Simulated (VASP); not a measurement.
The system is K2S.

```
K S
1.0
     0.00000    3.70694    3.70694
     3.70694    0.00000    3.70694
     3.70694    3.70694    0.00000
K S
2 1
Direct
  0.25000 0.25000 0.25000
  0.75000 0.75000 0.75000
  0.00000 0.00000 0.00000
```

Program: VASP 6.6.1. Alike in all runs: task single point; no spin polarisation; cell as given; smearing gaussian 0.01 eV.

Task: Order these runs on this cell by their band gap on the k mesh, lowest first.
A. level PBE0; potentials or basis VASP PAW PBE potentials, release 64 (K_sv, S); k mesh 4 × 4 × 4; cutoff (eV) 400; grid for exact exchange (PRECFOCK) Normal; share of exact exchange 0.25
B. level HSE06; potentials or basis VASP PAW PBE potentials, release 64 (K_sv, S); k mesh 4 × 4 × 4; cutoff (eV) 400; grid for exact exchange (PRECFOCK) Normal; share of exact exchange 0.25; screening parameter 0.2079 1/Å
C. level PBE; potentials or basis VASP PAW PBE potentials, release 64 (K_sv, S); k mesh 4 × 4 × 4; cutoff (eV) 500
D. level LDA; potentials or basis VASP PAW LDA potentials, release 64 (K_sv, S); k mesh 6 × 6 × 6; cutoff (eV) 500
E. level r2SCAN; potentials or basis VASP PAW PBE potentials, release 64 (K_sv, S); k mesh 6 × 6 × 6; cutoff (eV) 550

Result: D (2.10 eV), C (2.37 eV), E (2.75 eV), B (3.30 eV), A (4.01 eV).

A k mesh can miss the band edges.

Wall-clock times with 3 atoms in the input: PBE single point, 35 s; LDA single point, 56 s; r2SCAN single point, 3.3 min; HSE06 single point, 23 min; PBE0 single point, 36 min. They ran on one MPI rank of Intel Xeon Platinum 8259CL (Skylake/Cascade Lake). Launch command: `mpirun -np 1 vasp_std > vasp.out`. The times give a sense of scale, and aren't a controlled comparison. The hosts were shared with other jobs.
